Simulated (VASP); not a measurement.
Here is a VASP 6.6.1 calculation.

The input INCAR:

```
SYSTEM = RaSi2
ALGO = Normal
EDIFF = 1E-6
ENCUT = 500
GGA = PS
GGA_COMPAT = .False.
ISIF = 2
ISMEAR = 0
LASPH = .True.
LCHARG = .False.
LREAL = .False.
LWAVE = .False.
NBANDS = 16
NELM = 120
PREC = Accurate
SIGMA = 0.05
```

Contents of KPOINTS:

```
k-points
0
Gamma
  8 8 8
  0 0 0
```

File POSCAR:

```
RaSi2
1.0
    0.0000000000      3.6260734700      3.6260734700
    3.6260734700      0.0000000000      3.6260734700
    3.6260734700      3.6260734700      0.0000000000
Ra Si
1 2
Direct
    0.0000000000      0.0000000000      0.0000000000
    0.2500000000      0.2500000000      0.2500000000
    0.7500000000      0.7500000000      0.7500000000
```

Potentials or basis: VASP PAW PBE potentials, release 64 (Ra_sv, Si).

Run with:

```console
$ cat potpaw_PBE.64/Ra_sv/POTCAR potpaw_PBE.64/Si/POTCAR > POTCAR
$ mpirun -np 1 vasp_std > vasp.out
```

(1) What does it give for the pressure?

(2) What does it give for the band gap on the k mesh?

## Answers

(1) 1.3 GPa.

(2) zero (bands 9 and 10 overlap by 0.45 eV).

Caveat: the PAW data sets were made with another functional, which shifts forces and pressure a little; spin-orbit coupling is left out, which moves the levels of the heavy elements.

The PBEsol single point behind this (3 atoms in its input) took 44 s on one MPI rank of Intel Xeon 8259CL. The host was shared with other jobs, which can slow a run.
